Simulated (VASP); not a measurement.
# Pt (P6_3/mmc) in VASP: a series of runs

Runs on Pt. Level: LDA. Tasks: single point.

Program: VASP 6.6.1. These are calculated values, not measurements. Logs are shortened: lines on timing, memory, paths and dates and some standing lists are left out, and cuts for length are marked.

## 1. The cell of the first run

Symmetry: P6_3/mmc, No. 194, hexagonal system. The conventional cell has a = 2.787 Å, b = 2.787 Å, c = 4.813 Å, α = 90.00°, β = 90.00°, γ = 120.00°. Pt (site symmetry -6m2) has 12 Pt at 2.79 to 2.89 Å within 3.7 Å.

This isn't the form of Pt at room conditions, which is fcc.

## 2. Single point, LDA, collinear spin (16.19 Å³/atom)

File INCAR:

```
SYSTEM = Pt
PREC = Accurate
ENCUT = 570
EDIFF = 1E-6
ISMEAR = 0
SIGMA = 0.15
LREAL = .False.
LASPH = .True.
NELM = 200
ALGO = Normal
ISIF = 2
LWAVE = .False.
LCHARG = .True.
ISPIN = 2
MAGMOM = 0.25 0.25
LORBIT = 11
NUPDOWN = 0.5
LMAXMIX = 4
GGA = CA
LELF = .True.
LVHAR = .True.
NBANDS = 29
GGA_COMPAT = .False.
```

File KPOINTS:

```
Automatic mesh
0
Gamma
  21 21 10
  0 0 0
```

File POSCAR:

```
Pt
1.0
    2.7872338290      0.0000000000      0.0000000000
   -1.3936169145      2.4138153022      0.0000000000
    0.0000000000      0.0000000000      4.8128176121
Pt
2
Direct
    0.6666666667      0.3333333333      0.7500000000
    0.3333333333      0.6666666667      0.2500000000
```

Potentials or basis: VASP PAW LDA potentials, release 64 (Pt_sv_GW).

The run is started by

```console
$ cat potpaw_LDA.64/Pt_sv_GW/POTCAR > POTCAR
$ mpirun -np 1 vasp_std > vasp.out
```

OUTCAR:

```text
SYSTEM = Pt
   PREC = Accurate
   ENCUT = 570
   EDIFF = 1E-6
   ISMEAR = 0
   LREAL = .False.
   LASPH = .True.
   NELM = 200
   ISIF = 2
   ISPIN = 2
   LORBIT = 11
   NUPDOWN = 0.5
   GGA = CA

 ion  position               nearest neighbor table
   1  0.667  0.333  0.750-   2 2.89   2 2.89   2 2.89   2 2.89   2 2.89   2 2.89
   2  0.333  0.667  0.250-   1 2.89   1 2.89   1 2.89   1 2.89   1 2.89   1 2.89

  LATTYP: Found a hexagonal cell.
 ALAT       =     2.7872338290
 C/A-ratio  =     1.7267362221

  Lattice vectors:

 A1 = (   2.7872338290,   0.0000000000,   0.0000000000)
 A2 = (  -1.3936169145,   2.4138153022,   0.0000000000)
 A3 = (   0.0000000000,   0.0000000000,   4.8128176121)

Analysis of symmetry for initial positions (statically):
=====================================================================
 Subroutine PRICEL returns:
 Original cell was already a primitive cell.

 Routine SETGRP: Setting up the symmetry group for a
 hexagonal supercell.

 Subroutine GETGRP returns: Found 24 space group operations
 (whereof 12 operations were pure point group operations)
 out of a pool of 24 trial point group operations.

The static configuration has the point symmetry D_3d.
 The point group associated with its full space group is D_6h.

Analysis of symmetry for dynamics (positions and initial velocities):
=====================================================================
 Subroutine PRICEL returns:
 Original cell was already a primitive cell.

 Routine SETGRP: Setting up the symmetry group for a
 hexagonal supercell.

 Subroutine GETGRP returns: Found 24 space group operations
 (whereof 12 operations were pure point group operations)
 out of a pool of 24 trial point group operations.

The dynamic configuration has the point symmetry D_3d.
 The point group associated with its full space group is D_6h.

Analysis of structural, dynamic, and magnetic symmetry:
=====================================================================
 Subroutine PRICEL returns:
 Original cell was already a primitive cell.

 Routine SETGRP: Setting up the symmetry group for a
 hexagonal supercell.

 Subroutine GETGRP returns: Found 24 space group operations
 (whereof 12 operations were pure point group operations)
 out of a pool of 24 trial point group operations.

The overall configuration has the point symmetry D_3d.
 The point group associated with its full space group is D_6h.

 Subroutine INISYM returns: Found 24 space group operations
 (whereof 12 operations are pure point group operations),
 and found     1 'primitive' translations

----------------------------------------------------------------------------------------

                                     Primitive cell

  volume of cell :      32.3800

  direct lattice vectors                    reciprocal lattice vectors
     2.787233829  0.000000000  0.000000000     0.358778653  0.207140952  0.000000000
    -1.393616914  2.413815302  0.000000000     0.000000000  0.414281904  0.000000000
     0.000000000  0.000000000  4.812817612     0.000000000  0.000000000  0.207778495

  length of vectors
     2.787233829  2.787233829  4.812817612     0.414281904  0.414281904  0.207778495

  position of ions in fractional coordinates (direct lattice)
     0.666666667  0.333333333  0.750000000
     0.333333333  0.666666667  0.250000000

  ion indices of the primitive-cell ions
   primitive index   ion index
                 1           1
                 2           2

----------------------------------------------------------------------------------------

 KPOINTS: Automatic mesh

Automatic generation of k-mesh.
 Grid dimensions read from file:
 generate k-points for:   21   21   10

 Generating k-lattice:

  Cartesian coordinates                     Fractional coordinates (reciprocal lattice)
     0.017084698  0.009863855  0.000000000     0.047619048 -0.000000000  0.000000000
     0.000000000  0.019727710  0.000000000     0.000000000  0.047619048  0.000000000
     0.000000000  0.000000000  0.020777849     0.000000000  0.000000000  0.100000000

  Length of vectors
     0.019727710  0.019727710  0.020777849

  Shift w.r.t. Gamma in fractional coordinates (k-lattice)
     0.000000000  0.000000000  0.000000000

 Subroutine IBZKPT returns following result:
 ===========================================

 Found    288 irreducible k-points:

 Following reciprocal coordinates:
            Coordinates               Weight
  0.000000  0.000000  0.000000      1.000000
  0.047619  0.000000  0.000000      6.000000
  0.095238 -0.000000  0.000000      6.000000
  0.142857  0.000000  0.000000      6.000000
  0.190476 -0.000000  0.000000      6.000000
  0.238095  0.000000  0.000000      6.000000
[... 16 lines left out ...]
  0.142857  0.095238  0.000000     12.000000
  0.190476  0.095238  0.000000     12.000000
 [... further k-points ...]
   k-points           NKPTS =    288   k-points in BZ     NKDIM =    288   number of bands    NBANDS=     29
   number of dos      NEDOS =    301   number of ions     NIONS =      2
   total plane-waves  NPLWV =  23040
   dimension x,y,z NGX =    24 NGY =   24 NGZ =   40
   dimension x,y,z NGXF=    48 NGYF=   48 NGZF=   80
   ions per type =               2
   NGX,Y,Z   is equivalent  to a cutoff of  14.31, 14.31, 13.82 a.u.
   NGXF,Y,Z  is equivalent  to a cutoff of  28.63, 28.63, 27.63 a.u.
 SYSTEM =  Pt
   PREC   = accura    normal or accurate (medium, high low for compatibility)
   ISTART =      0    job   : 0-new  1-cont  2-samecut
   ICHARG =      2    charge: 1-file 2-atom 10-const
   ISPIN  =      2    spin polarized calculation?
   LNONCOLLINEAR =      F non collinear calculations
   LSORBIT =      F    spin-orbit coupling
   LASPH  =      T    aspherical Exc in radial PAW
   ENCUT  =  570.0 eV  41.89 Ry    6.47 a.u.   5.43  5.43  9.37*2*pi/ulx,y,z
   NELM   =    200;   NELMIN=  2; NELMDL= -5     # of ELM steps
   EDIFF  = 0.1E-05   stopping-criterion for ELM
   LREAL  =      F    real-space projection
   EDIFFG = 0.1E-04   stopping-criterion for IOM
   NSW    =      0    number of steps for IOM
   IBRION =     -1    ionic relax: 0-MD 1-quasi-New 2-CG
   NFREE  =      0    steps in history (QN), initial steepest desc. (CG)
   ISIF   =      2    stress and relaxation
   ISYM   =      2    0-nonsym 1-usesym 2-fastsym
   POTIM  = 0.5000    time-step for ionic-motion
   TEBEG  =    0.0;   TEEND  =   0.0 temperature during run
   PSTRESS=    0.0 pullay stress
   NELECT =      36.0000    total number of electrons
   NUPDOWN=       0.5000    fix difference up-down
   EMIN   =  10.00;   EMAX   =-10.00  energy-range for DOS
   EFERMI =   0.00;   METHOD = LEGACY
   ISMEAR =     0;   SIGMA  =   0.15  broadening in eV -4-tet -1-fermi 0-gaus
   EFERMI_NEDOS =   21; number of points for ismear=-14 and -15
   IALGO  =     38    algorithm
   IMIX   =      4    mixing-type and parameters
     AMIX     =   0.40;   BMIX     =  1.00
     AMIX_MAG =   1.60;   BMIX_MAG =  1.00
  volume/ion in A,a.u.               =      16.19       109.26
  Fermi-wavevector in a.u.,A,eV,Ry     =   1.695964  3.204908 39.134370  2.876295
  Thomas-Fermi vector in A             =   2.776913
   LORBIT       =     11    0 simple, 1 ext, 2 COOP (PROOUT), +10 PAW based schemes
   GGA     = CA    functional components
   LHFCALC =     F    Hartree Fock is set to
   AEXX    =    0.0000 exact exchange contribution
   IVDW    =     0    specifies the selected vdW correction
   LEPSILON=     F    determine dielectric tensor
   LRPA    =     F    only Hartree local field effects (RPA)
 spin polarized calculation
 Gauss-broadening in eV      SIGMA  =   0.15
  energy-cutoff  :      570.00
  volume of cell :       32.38
 maximum number of plane-waves:      1039
 NGX is ok and might be reduce to    24

 number of electron      35.9999998 magnetization       0.5000000

 Free energy of the ion-electron system (eV)
  ---------------------------------------------------
  ext. energy  EPLUGINS =         0.00000000
  ---------------------------------------------------
  free energy    TOTEN  =       -14.35926819 eV

  energy without entropy =      -14.31550560  energy(sigma->0) =      -14.33738689

 E-fermi :   9.1402     XC(G=0): -13.9151

 val. band max:        9.2352168608   @ k =   0.3810   0.0476   0.4000
 cond. band min:       9.1402476544   @ k =   0.2857   0.0952   0.0000
 fundamental gap:     -0.0949692064
 Fermi energy:         9.2356640102

 spin component 1

 k-point     1 :       0.0000    0.0000    0.0000
  band No.  band energies     occupation
      1     -88.8858      1.00000
      2     -88.8672      1.00000
      3     -43.3609      1.00000
      4     -43.1757      1.00000
      5     -43.1757      1.00000
      6     -43.1386      1.00000
[... 21 lines left out ...]
     28      31.3569      0.00000
     29      32.7716      0.00000

 k-point     2 :       0.0476    0.0000    0.0000
  band No.  band energies     occupation
      1     -88.8846      1.00000
      2     -88.8664      1.00000
      3     -43.3581      1.00000
      4     -43.1830      1.00000
      5     -43.1776      1.00000
      6     -43.1459      1.00000
[... 21 lines left out ...]
     28      31.4483      0.00000
     29      33.8384      0.00000

 k-point     3 :       0.0952   -0.0000    0.0000
  band No.  band energies     occupation
      1     -88.8832      1.00000
      2     -88.8652      1.00000
      3     -43.3509      1.00000
      4     -43.2047      1.00000
      5     -43.1841      1.00000
      6     -43.1684      1.00000
[... 638 lines left out ...]
      5     -43.2695      1.00000
      6     -43.2084      1.00000
[... 21 lines left out ...]
     28      30.3215      0.00000
     29      31.8693      0.00000

 k-point    24 :       0.1905    0.0952    0.0000
  band No.  band energies     occupation
      1     -88.8720      1.00000
      2     -88.8585      1.00000
      3     -43.3371      1.00000
      4     -43.3126      1.00000
      5     -43.2996      1.00000
      6     -43.2256      1.00000
[... 21 lines left out ...]
     28      29.8227      0.00000
     29      30.5412      0.00000

 [... further k-points ...]

 spin component 2

 k-point     1 :       0.0000    0.0000    0.0000
  band No.  band energies     occupation
      1     -88.7602      1.00000
      2     -88.7415      1.00000
      3     -43.2119      1.00000
      4     -43.0283      1.00000
      5     -43.0283      1.00000
      6     -42.9911      1.00000
[... 21 lines left out ...]
     28      31.4065      0.00000
     29      32.8056      0.00000

 k-point     2 :       0.0476    0.0000    0.0000
  band No.  band energies     occupation
      1     -88.7589      1.00000
      2     -88.7407      1.00000
      3     -43.2091      1.00000
      4     -43.0357      1.00000
      5     -43.0303      1.00000
      6     -42.9984      1.00000
[... 21 lines left out ...]
     28      31.4981      0.00000
     29      33.8852      0.00000

 k-point     3 :       0.0952   -0.0000    0.0000
  band No.  band energies     occupation
      1     -88.7575      1.00000
      2     -88.7395      1.00000
      3     -43.2018      1.00000
      4     -43.0574      1.00000
      5     -43.0367      1.00000
      6     -43.0210      1.00000
[... 638 lines left out ...]
      5     -43.1224      1.00000
      6     -43.0611      1.00000
[... 21 lines left out ...]
     28      30.3858      0.00000
     29      31.9439      0.00000

 k-point    24 :       0.1905    0.0952    0.0000
  band No.  band energies     occupation
      1     -88.7463      1.00000
      2     -88.7328      1.00000
      3     -43.1902      1.00000
      4     -43.1657      1.00000
      5     -43.1504      1.00000
      6     -43.0784      1.00000
[... 21 lines left out ...]
     28      29.8825      0.00000
     29      30.6091      0.00000

 [... further k-points ...]

------------------------ aborting loop because EDIFF is reached ----------------------------------------

  FORCE on cell =-STRESS in cart. coord.  units (eV):
  Direction    XX          YY          ZZ          XY          YZ          ZX
  --------------------------------------------------------------------------------------
  -------------------------------------------------------------------------------------
  Total       -4.2227840     -4.2227840     -4.0760940     -0.0000000     -0.0000000      0.0000000
  in kB     -208.9453007   -208.9453007   -201.6870089     -0.0000000     -0.0000000      0.0000000
  external PRESSURE =    -206.5258701 kB  Pullay stress =       0.0000000 kB

 VOLUME and BASIS-vectors are now :
 -----------------------------------------------------------------------------
  energy-cutoff  :      570.00
  volume of cell :       32.38
      direct lattice vectors                 reciprocal lattice vectors
     2.787233829  0.000000000  0.000000000     0.358778653  0.207140952  0.000000000
    -1.393616914  2.413815302  0.000000000     0.000000000  0.414281904  0.000000000
     0.000000000  0.000000000  4.812817612     0.000000000  0.000000000  0.207778495

 POSITION                                       TOTAL-FORCE (eV/Angst)
 -----------------------------------------------------------------------------------
      1.39362      0.80461      3.60961        -0.000000      0.000000      0.000000
     -0.00000      1.60921      1.20320         0.000000     -0.000000      0.000000
 -----------------------------------------------------------------------------------
    total drift:                               -0.000000      0.000000     -0.000000

  FREE ENERGIE OF THE ION-ELECTRON SYSTEM (eV)
  ---------------------------------------------------
  free  energy   TOTEN  =       -14.3592681884 eV

  energy  without entropy=      -14.3155056016  energy(sigma->0) =      -14.33738689

 total charge

# of ion       s       p       d       f       tot
--------------------------------------------------
    1        4.084   6.073   7.819   0.017  17.993
    2        4.084   6.073   7.819   0.017  17.993
--------------------------------------------------
tot          8.168  12.145  15.637   0.035  35.985

 magnetization (x)

# of ion       s       p       d       f       tot
--------------------------------------------------
    1        0.012   0.001   0.254   0.000   0.266
    2        0.012   0.001   0.254   0.000   0.266
--------------------------------------------------
tot          0.023   0.001   0.507   0.000   0.532
```

Wall time 8.5 min (1 thread of Intel Xeon Platinum 8259CL at 2.50GHz (Skylake/Cascade Lake), shared host); peak memory 0.49 GiB.

Results:

| Property | Result |
| --- | --- |
| Free energy | -14.3593 eV |
| Pressure | -20.7 GPa |
| Net moment | 0.50 μB per cell |
| Site moments | Pt +0.27 μB |
| Valence electrons inside the program's atomic spheres | Pt 17.99 |

Caveat: the cell stands under tension; spin-orbit coupling is left out, which moves the levels of the heavy elements; the total moment is fixed, so each spin has its own Fermi level and the state may be an excited one.

## 3. Single point, LDA, collinear spin (15.52 Å³/atom)

This run uses another cell than the first one, of 15.52 Å³/atom.

File INCAR:

```
ALGO     = Normal         # electronic algorithm
EDIFF    = 1E-6           # SCF threshold, eV
ENCUT    = 570            # plane-wave cutoff, eV
GGA_COMPAT= False        
ISIF     = 2              # what is computed and relaxed
ISMEAR   = 0              # smearing method
ISPIN    = 2              # spin polarisation
LASPH    = True           # aspherical terms in the spheres
LCHARG   = True           # write CHGCAR
LELF     = True           # ELF
LMAXMIX  = 4              # l up to which the mixer works
LORBIT   = 11             # projections on sites
LREAL    = False          # projectors in reciprocal space
LVHAR    = True         
LWAVE    = False          # write WAVECAR
MAGMOM   = 0.25 0.25      # initial moments
NBANDS   = 29             # bands
NELM     = 200            # most SCF steps
NUPDOWN  = 0.5            # fixed moment
PREC     = Accurate       # precision mode
SIGMA    = 0.15           # smearing width, eV
```

File KPOINTS:

```
k-points
0
Gamma
  21 21 10
```

File POSCAR:

```
Pt
1.0
    2.7483013709      0.0000000000      0.0000000000
   -1.3741506854      2.3800988044      0.0000000000
    0.0000000000      0.0000000000      4.7455915265
Pt
2
Direct
    0.6666666667      0.3333333333      0.7500000000
    0.3333333333      0.6666666667      0.2500000000
```

Potentials or basis: VASP PAW LDA potentials, release 64 (Pt_sv_GW).

The run is started by

```console
$ cat potpaw_LDA.64/Pt_sv_GW/POTCAR > POTCAR
$ mpirun -np 1 vasp_std > vasp.out
```

It took 3.1 min on 1 thread of Intel Xeon 6975P-C (Granite Rapids), shared host; peak memory 0.47 GiB.

It converged, with:

| Property | Result |
| --- | --- |
| Free energy | -14.4846 eV |
| Pressure | -11.8 GPa |
| Net moment | 0.50 μB per cell |
| Site moments | Pt +0.27 μB |

Stress tensor (GPa, compression positive):
```
-11.59   0.00   0.00
  0.00 -11.59   0.00
  0.00   0.00 -12.15
```

Caveat: the cell stands under tension; spin-orbit coupling is left out, which moves the levels of the heavy elements; the total moment is fixed, so each spin has its own Fermi level and the state may be an excited one.

## 4. Single point, LDA, collinear spin (16.86 Å³/atom)

This run uses another cell than the first one, of 16.86 Å³/atom.

File INCAR:

```
SYSTEM = Pt
PREC = Accurate
ENCUT = 570
EDIFF = 1E-6
ISMEAR = 0
SIGMA = 0.15
LREAL = .False.
LASPH = .True.
NELM = 200
ALGO = Normal
ISIF = 2
LWAVE = .False.
LCHARG = .False.
ISPIN = 2
MAGMOM = 0.4 0.4
LORBIT = 11
NUPDOWN = 0.8
LMAXMIX = 4
GGA = CA
NBANDS = 29
GGA_COMPAT = .False.
```

File KPOINTS:

```
Automatic mesh
0
Gamma
  21 21 10
  0 0 0
```

File POSCAR:

```
Pt
1.0
    2.8250521638      0.0000000000      0.0000000000
   -1.4125260819      2.4465669409      0.0000000000
    0.0000000000      0.0000000000      4.8781199007
Pt
2
Direct
    0.6666666667      0.3333333333      0.7500000000
    0.3333333333      0.6666666667      0.2500000000
```

The run is started by

```console
$ cat potpaw_LDA.64/Pt_sv_GW/POTCAR > POTCAR
$ mpirun -np 1 vasp_std > vasp.out
```

Run time: 3.2 min. Hardware: 1 thread of Intel Xeon 6975P-C (Granite Rapids), shared host; peak memory 0.5 GiB.

The run converged. Its results:

| Item | Value |
| --- | --- |
| Free energy | -14.1529 eV |
| Pressure | -26.8 GPa |
| Net moment | 0.80 μB per cell |
| Site moments | Pt +0.42 μB |
| Valence electrons inside the program's atomic spheres | Pt 17.91 |

Stress tensor (GPa, compression positive):
```
-27.04   0.00   0.00
  0.00 -27.04   0.00
  0.00   0.00 -26.47
```

Caveat: the cell stands under tension; spin-orbit coupling is left out, which moves the levels of the heavy elements; the total moment is fixed, so each spin has its own Fermi level and the state may be an excited one.

## 5. Overview

| fixed moment (μB) | cell | pressure (GPa) | moment (μB) |
| --- | --- | --- | --- |
| 0.5 | a = 2.787, b = 2.787, c = 4.813 Å, angles 90.0, 90.0, 120.0°, 2 atoms | -20.7 | 0.50 |
| 0.5 | a = 2.748, b = 2.748, c = 4.746 Å, angles 90.0, 90.0, 120.0°, 2 atoms | -11.8 | 0.50 |
| 0.8 | a = 2.825, b = 2.825, c = 4.878 Å, angles 90.0, 90.0, 120.0°, 2 atoms | -26.8 | 0.80 |

Alike in all rows: task single point; level LDA; potentials or basis VASP PAW LDA potentials, release 64 (Pt_sv_GW); spin collinear; k mesh 21 × 21 × 10; cutoff (eV) 570; smearing gaussian 0.15 eV.

Caveats: the cell stands under tension; spin-orbit coupling is left out, which moves the levels of the heavy elements; the total moment is fixed, so each spin has its own Fermi level and the state may be an excited one.

Absolute energies hang on the potentials; compare differences alone.
